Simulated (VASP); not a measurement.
# Zr7B8 (a cell with a defect) in VASP: single point with PBE

Aim: the single point of Zr7B8 (a cell with a defect) with PBE.

Program: VASP 6.6.1. These are calculated values, not measurements. Logs are shortened: lines on timing, memory, paths and dates and some standing lists are left out, and cuts for length are marked.

## (1) The cell of the first run

The cell holds a defect, 15 atoms: a = 6.634 Å, b = 6.634 Å, c = 6.634 Å, α = 60.00°, β = 60.00°, γ = 60.00°.

## (2) Single point, PBE

File INCAR:

```
SYSTEM = Zr7B8
  PREC = Accurate
  ENCUT = 420
  EDIFF = 1E-6
  ISMEAR = 0
  SIGMA = 0.1
  LREAL = .FALSE.
  LASPH = .TRUE.
  NELM = 120
  ALGO = Normal
  ISIF = 2
  LWAVE = .FALSE.
  LCHARG = .FALSE.
  GGA = PE
  NBANDS = 67
  GGA_COMPAT = .FALSE.
```

File KPOINTS:

```
Automatic mesh
0
G
  3 3 3
  0 0 0
```

File POSCAR:

```
Zr7B8
1.0
    0.0000000000      4.6910940000      4.6910940000
    4.6910940000      0.0000000000      4.6910940000
    4.6910940000      4.6910940000      0.0000000000
Zr B
7 8
Direct
    0.0162695525      0.0164309221      0.0139607094
   -0.4853052401      0.0327598424      1.0150460639
    0.0325387852      0.5148222355      0.0150520326
    0.0162398153      0.5137730133      0.5167812668
    0.5135372474      0.0164919953      0.5167181685
    0.5370281431      0.5371756567      0.0376105233
    0.5145336035      0.5149561062      0.5329717332
    0.0839428926      0.0842922781      0.3211402287
    0.2623850641      0.2625547474      0.7626950131
    0.2516743429      0.7888818685      0.2889238630
    0.0837872786      0.8209023311      0.5841656552
    0.7885677627      0.2519639342      0.2890109429
    0.8206391729      0.0840851835      0.5842454873
    0.7673186681      0.7674032965      0.2678379500
    0.7885235299      0.7887778416      0.7521857375
```

Potentials or basis: VASP PAW PBE potentials, release 64 (Zr_sv, B).

Run with:

```console
> cat potpaw_PBE.64/Zr_sv/POTCAR potpaw_PBE.64/B/POTCAR > POTCAR
> mpirun -np 1 vasp_std > vasp.out
```

OUTCAR:

```text
SYSTEM = Zr7B8
   PREC = Accurate
   ENCUT = 420
   EDIFF = 1E-6
   ISMEAR = 0
   LREAL = .FALSE.
   LASPH = .TRUE.
   NELM = 120
   ISIF = 2
   GGA = PE

 ion  position               nearest neighbor table
   1  0.016  0.016  0.014-   9 2.31  14 2.34  10 2.40  12 2.41   8 2.57   2 3.27   3 3.27   5 3.30
                             4 3.30   4 3.34   5 3.34   6 3.34   6 3.34   3 3.37   2 3.37
   2  0.515  0.033  0.015-   9 2.37  14 2.37  15 2.38  10 2.38  13 2.51   8 2.51   6 3.15   3 3.20
                             7 3.20   1 3.27   5 3.27   5 3.37   1 3.37   7 3.44   3 3.44   6 3.50
   3  0.033  0.515  0.015-   9 2.37  14 2.37  12 2.38  15 2.38   8 2.51  11 2.51   6 3.15   7 3.20
                             2 3.20   1 3.27   4 3.27   4 3.36   1 3.37   2 3.44   7 3.44   6 3.50
   4  0.016  0.514  0.517-   9 2.31  14 2.34  15 2.40  10 2.41  11 2.56   7 3.27   3 3.27   1 3.30
                             5 3.30   5 3.34   1 3.34   6 3.34   6 3.34   3 3.36   7 3.36
   5  0.514  0.016  0.517-   9 2.31  14 2.34  15 2.41  12 2.41  13 2.57   7 3.27   2 3.27   1 3.30
                             4 3.30   4 3.34   6 3.34   1 3.34   6 3.34   2 3.37   7 3.37
   6  0.537  0.537  0.038-  12 2.37  10 2.37  15 2.37   7 3.15   3 3.15   2 3.15   5 3.34   4 3.34
                             1 3.34   1 3.34   4 3.34   5 3.34   2 3.50   3 3.50   7 3.50
   7  0.515  0.515  0.533-  14 2.37   9 2.37  10 2.38  12 2.38  11 2.51  13 2.51   6 3.15   3 3.20
                             2 3.20   5 3.27   4 3.27   4 3.36   5 3.37   2 3.44   3 3.44   6 3.50
   8  0.084  0.084  0.321-  13 1.75  11 1.75  12 1.77  10 1.77   3 2.51   2 2.51   1 2.57
   9  0.262  0.263  0.763-   5 2.31   4 2.31   1 2.31   7 2.37   3 2.37   2 2.37
  10  0.252  0.789  0.289-  11 1.77   8 1.77   6 2.37   2 2.38   7 2.38   1 2.40   4 2.41
  11  0.084  0.821  0.584-  13 1.75   8 1.75  10 1.77  15 1.77   7 2.51   3 2.51   4 2.56
  12  0.789  0.252  0.289-  13 1.77   8 1.77   6 2.37   3 2.38   7 2.38   5 2.41   1 2.41
  13  0.821  0.084  0.584-  11 1.75   8 1.75  12 1.77  15 1.77   2 2.51   7 2.51   5 2.57
  14  0.767  0.767  0.268-   4 2.34   5 2.34   1 2.34   7 2.37   3 2.37   2 2.37
  15  0.789  0.789  0.752-  11 1.77  13 1.77   6 2.37   2 2.38   3 2.38   4 2.40   5 2.41

  LATTYP: Found a face centered cubic cell.
 ALAT       =     9.3821880000

  Lattice vectors:

 A1 = (   0.0000000000,   4.6910940000,   4.6910940000)
 A2 = (   4.6910940000,   0.0000000000,   4.6910940000)
 A3 = (   4.6910940000,   4.6910940000,   0.0000000000)

Analysis of symmetry for initial positions (statically):
=====================================================================
 Subroutine PRICEL returns:
 Original cell was already a primitive cell.

 Routine SETGRP: Setting up the symmetry group for a
 face centered cubic supercell.

 Subroutine GETGRP returns: Found  1 space group operations
 (whereof  1 operations were pure point group operations)
 out of a pool of 48 trial point group operations.

The static configuration has the point symmetry C_1 .

Analysis of symmetry for dynamics (positions and initial velocities):
[... 154 lines left out ...]
   IVDW    =     0    specifies the selected vdW correction
   LEPSILON=     F    determine dielectric tensor
   LRPA    =     F    only Hartree local field effects (RPA)
 non-spin polarized calculation
 Gauss-broadening in eV      SIGMA  =   0.10
  energy-cutoff  :      420.00
  volume of cell :      206.47
 maximum number of plane-waves:      4056
 NGX is ok and might be reduce to    48
   NGX = 23   NGY = 23   NGZ = 23

 number of electron     108.0000000 magnetization

 Free energy of the ion-electron system (eV)
  ---------------------------------------------------
  ext. energy  EPLUGINS =         0.00000000
  ---------------------------------------------------
  free energy    TOTEN  =      -118.00914463 eV

  energy without entropy =     -117.98840269  energy(sigma->0) =     -117.99877366

 E-fermi :   8.4461     XC(G=0): -11.5294

 val. band max:        8.3540225109   @ k =  -0.3333   0.3333   0.0000
 cond. band min:       8.5502356578   @ k =   0.0000   0.0000   0.3333
 fundamental gap:      0.1962131469
 Fermi energy:         8.4461216458

 k-point     1 :       0.0000    0.0000    0.0000
  band No.  band energies     occupation
      1     -39.7800      2.00000
      2     -39.7141      2.00000
      3     -39.6798      2.00000
      4     -39.6783      2.00000
      5     -39.4149      2.00000
      6     -39.3650      2.00000
[... 955 lines left out ...]
     65      11.4346      0.00000
     66      11.7845      0.00000
 [bands above 66 left out]

------------------------ aborting loop because EDIFF is reached ----------------------------------------

  FORCE on cell =-STRESS in cart. coord.  units (eV):
  Direction    XX          YY          ZZ          XY          YZ          ZX
  --------------------------------------------------------------------------------------
  -------------------------------------------------------------------------------------
  Total       12.7475159     12.7698455     12.7403177     -3.3317468     -3.3252334     -3.3287183
  in kB       98.9199172     99.0931933     98.8640594    -25.8541444    -25.8036010    -25.8306432
  external PRESSURE =      98.9590566 kB  Pullay stress =       0.0000000 kB

 VOLUME and BASIS-vectors are now :
 -----------------------------------------------------------------------------
  energy-cutoff  :      420.00
  volume of cell :      206.47
      direct lattice vectors                 reciprocal lattice vectors
     0.000000000  4.691094000  4.691094000    -0.106584946  0.106584946  0.106584946
     4.691094000  0.000000000  4.691094000     0.106584946 -0.106584946  0.106584946
     4.691094000  4.691094000  0.000000000     0.106584946  0.106584946 -0.106584946

 POSITION                                       TOTAL-FORCE (eV/Angst)
 -----------------------------------------------------------------------------------
      0.14257      0.14181      0.15340        -0.007129     -0.009282      0.004842
      0.22426      2.48506      2.56816         0.013999      0.002595      0.006411
      2.48569      0.22325      2.56772         0.007567      0.012424      0.013096
      4.83443      2.50045      2.48634        -0.017154     -0.003176     -0.012882
      2.50134      4.83302      2.48642        -0.002666     -0.013109     -0.010907
      2.69638      2.69568      5.03919        -0.000363     -0.006763      0.006671
      4.91593      4.91395      4.82943         0.006714      0.017379      0.002910
      1.90192      1.90028      0.78921        -0.006106      0.000872     -0.007564
      4.80954      4.80875      2.46254         0.000109     -0.001863     -0.007440
      5.05609      2.53600      4.88135         0.002928      0.001189     -0.001695
      6.59131      3.13343      4.24398         0.006406      0.003934      0.001465
      2.53776      5.05502      4.88123        -0.002375      0.002544     -0.002068
      3.13520      6.59045      4.24415         0.002321      0.002953      0.000969
      4.85641      4.85602      7.19952        -0.001170     -0.006821      0.002077
      7.22881      7.22761      7.39927        -0.003081     -0.002876      0.004115
 -----------------------------------------------------------------------------------
    total drift:                               -0.000217     -0.000144     -0.000127

  FREE ENERGIE OF THE ION-ELECTRON SYSTEM (eV)
  ---------------------------------------------------
  free  energy   TOTEN  =      -118.0091446316 eV

  energy  without entropy=     -117.9884026933  energy(sigma->0) =     -117.99877366
```

OSZICAR:

```text
N       E                     dE             d eps       ncg     rms          rms(c)
DAV:   1     0.888507103539E+03    0.88851E+03   -0.49536E+04  1876   0.136E+03
DAV:   2    -0.525463062429E+02   -0.94105E+03   -0.91212E+03  2182   0.419E+02
DAV:   3    -0.133151946481E+03   -0.80606E+02   -0.79094E+02  2728   0.963E+01
DAV:   4    -0.140664152020E+03   -0.75122E+01   -0.74903E+01  2848   0.255E+01
DAV:   5    -0.141170824548E+03   -0.50667E+00   -0.50658E+00  2608   0.540E+00    0.478E+01
DAV:   6    -0.118213470347E+03    0.22957E+02   -0.13126E+02  2180   0.331E+01    0.171E+01
DAV:   7    -0.118164798285E+03    0.48672E-01   -0.17563E+01  2584   0.125E+01    0.923E+00
DAV:   8    -0.117994767371E+03    0.17003E+00   -0.13332E+00  2520   0.412E+00    0.485E+00
DAV:   9    -0.118007926440E+03   -0.13159E-01   -0.20092E-01  2440   0.186E+00    0.969E-01
DAV:  10    -0.118008990408E+03   -0.10640E-02   -0.35243E-02  2648   0.826E-01    0.348E-01
DAV:  11    -0.118009142454E+03   -0.15205E-03   -0.52783E-03  2592   0.337E-01    0.151E-01
DAV:  12    -0.118009139205E+03    0.32488E-05   -0.76631E-04  2376   0.140E-01    0.553E-02
DAV:  13    -0.118009149934E+03   -0.10729E-04   -0.11311E-04  2416   0.483E-02    0.150E-02
DAV:  14    -0.118009146829E+03    0.31055E-05   -0.84639E-06  2224   0.115E-02    0.818E-03
DAV:  15    -0.118009144439E+03    0.23899E-05   -0.17075E-06  1296   0.676E-03    0.240E-03
DAV:  16    -0.118009144632E+03   -0.19284E-06   -0.36039E-07  1080   0.314E-03
   1 F= -.11800914E+03 E0= -.11799877E+03  d E =-.207419E-01
```

It took 9.1 min on 1 thread of Intel Xeon 8259CL, shared host; peak memory 0.37 GiB.

Results:

| Item | Value |
| --- | --- |
| Free energy | -118.0091 eV |
| Pressure | 9.9 GPa |
| Largest force | 0.022 eV/Å |
| Band gap on the k mesh | zero (bands 54 and 55 overlap by 0.83 eV) |

Forces in eV/Å, atoms in the order of the input:
```
Zr  -0.007 -0.009  0.005
Zr   0.014  0.003  0.006
Zr   0.008  0.012  0.013
Zr  -0.017 -0.003 -0.013
Zr  -0.003 -0.013 -0.011
Zr   0.000 -0.007  0.007
Zr   0.007  0.017  0.003
B   -0.006  0.001 -0.008
B    0.000 -0.002 -0.007
B    0.003  0.001 -0.002
B    0.006  0.004  0.001
B   -0.002  0.003 -0.002
B    0.002  0.003  0.001
B   -0.001 -0.007  0.002
B   -0.003 -0.003  0.004
```

Caveat: the k points lie up to 0.39 Å⁻¹ apart, too coarse for converged energies and pressures of a metal.
